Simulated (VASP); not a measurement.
Here is a VASP 6.6.1 calculation.

File INCAR:

```
ALGO = Normal
EDIFF = 1E-7
EDIFFG = -0.04
ENCUT = 600
GGA = PE
GGA_COMPAT = False
IBRION = 2
ISIF = 3
ISMEAR = 0
LASPH = True
LCHARG = False
LMAXMIX = 6
LREAL = False
LWAVE = False
NELM = 200
NELMIN = 4
NSW = 90
PREC = Accurate
SIGMA = 0.1
```

The input KPOINTS:

```
k-points
0
Gamma
  6 6 6
```

Contents of POSCAR:

```
HoF2
1.0
    3.6555346292      0.0000000000      0.0000000000
    0.0000000000      3.6555346292      0.0000000000
    0.0000000000      0.0000000000      3.0800436646
Ho F
1 2
Direct
    0.0000000000      0.0000000000      0.5000000000
    0.0000000000      0.5000000000      0.0000000000
    0.5000000000      0.0000000000      0.0000000000
```

Potentials or basis: VASP PAW PBE potentials, release 64 (Ho_3, F), 4f in core.

Launch:

```sh
$ cat potpaw_PBE.64/Ho_3/POTCAR potpaw_PBE.64/F/POTCAR > POTCAR
$ mpirun -np 1 vasp_std > vasp.out
```

(1) Predict the relaxed cell.

(2) What does it give for the relaxed volume?

(3) Estimate the band gap on the k mesh.

## Answers

(1) a = 3.667 Å, b = 3.667 Å, c = 3.088 Å, α = 90.00°, β = 90.00°, γ = 90.00°.

(2) 13.84 Å³/atom.

(3) zero (an odd number of electrons rules out a gap without spin polarisation).

Caveat: spin-orbit coupling is left out, which moves the levels of the heavy elements; the 4f electrons are frozen in the core, so they carry no moment and show no levels; an odd number of electrons without spin polarisation forces a metal; a magnetic or distorted state may lie lower; the run has no spin polarisation.

Cost: the PBE cell relaxation behind this (3 atoms in its input) took 31 s of wall time on one MPI rank of Intel Xeon 6975P-C (Granite Rapids). The host was shared with other jobs.
